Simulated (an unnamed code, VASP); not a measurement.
# AlN in VASP and in the unnamed code

Contents of INCAR:

```
SYSTEM = AlN
ALGO = Normal
EDIFF = 1E-6
ENCUT = 600
GGA = PS
GGA_COMPAT = .FALSE.
ISIF = 2
ISMEAR = 0
LASPH = .TRUE.
LCHARG = .FALSE.
LREAL = .FALSE.
LWAVE = .FALSE.
NBANDS = 16
NELM = 120
PREC = Accurate
SIGMA = 0.01
```

File KPOINTS:

```
k-points
0
G
  9 9 4
  0 0 0
```

File POSCAR:

```
AlN
1.0
    3.1449155735      0.0000000000      0.0000000000
   -1.5724577868      2.7235767794      0.0000000000
    0.0000000000      0.0000000000      4.9525117870
Al N
2 2
Direct
    0.3333333333      0.6666666667     -0.0014959011
    0.6666666667      0.3333333333      0.4985040989
    0.3333333333      0.6666666667      0.3834959011
    0.6666666667      0.3333333333      0.8834959011
```

Input for the unnamed code:

```yaml
crystal:
  lattice:
    - [3.1449155735, 0.0, 0.0]
    - [-1.5724577868, 2.7235767794, 0.0]
    - [0.0, 0.0, 4.952511787]
  atoms:
    - { symbol: Al, position: [0.3333333333, 0.6666666667, -0.0014959011] }
    - { symbol: Al, position: [0.6666666667, 0.3333333333, 0.4985040989] }
    - { symbol: "N", position: [0.3333333333, 0.6666666667, 0.3834959011] }
    - { symbol: "N", position: [0.6666666667, 0.3333333333, 0.8834959011] }
basis:
  ecutwfc: 600.0
kpoints:
  mp_grid: { grid: [9, 9, 4] }
  band_path:
    path:
      - [0.0, 0.0, 0.0]
      - [0.0, 0.0, 0.0]
      - [0.5, 0.0, 0.0]
      - [0.5, 0.0, 0.3385928119]
      - [0.3333333333, 0.3333333333, 0.0]
      - [0.0, 0.0, 0.5]
      - [0.0060063463, -0.0030031732, 0.0]
      - [-0.0060063463, 0.0030031732, 0.0]
      - [0.0, 0.0, 0.0094586008]
      - [0.0, 0.0, -0.0094586008]
      - [0.0060063463, -0.0030031732, 0.0]
      - [-0.0060063463, 0.0030031732, 0.0]
      - [0.0, 0.0, 0.0094586008]
      - [0.0, 0.0, -0.0094586008]
    npoints: 1
hamiltonian:
  xc: pbesol
scf:
  occupations: { method: fixed }
  n_extra_bands: 6
output:
  forces: true
  stress: true
  eigenvalues: true
```

Alike in both runs: task single point; functional PBEsol; k mesh 9 × 9 × 4; no spin polarisation.

|  | VASP | unnamed code |
| --- | --- | --- |
| version | VASP 6.6.1 | unnamed code |
| potentials or method | VASP PAW PBE potentials, release 64 (Al, N) | scalar-relativistic, plane waves, PAW |
| plane-wave cutoff (eV) | 600 | 600 |
| occupations | gaussian, width 0.01 eV | fixed |
| valence electrons in the cell | 16 | 16 |

```csv
,VASP,unnamed code,unnamed code less VASP
gap on the k mesh at the Fermi level (eV),3.91,3.89,-0.014
least direct gap on the mesh (eV),3.91,3.89,-0.014
pressure (GPa),-3.1,-2.9,+0.21
"traceless stress, the component that is largest in VASP (GPa)",2.91,2.89,-0.028
```

VASP's potentials were made for PBE, not for PBEsol.

Time and hardware:

- unnamed code: 1.7 s of wall time on 4 threads of an Intel Xeon Platinum 8259CL (Skylake/Cascade Lake), started by `dft run input.yaml --threads 4 --pin off --max-ram 10240MiB --backend cpu --events-out ev --progress --plain --runs-dir out`.

Each run was timed once on a shared host, so it is rough. A run may also have computed things that aren't shown. The unnamed code was a development build. These times show the scale of the cost.
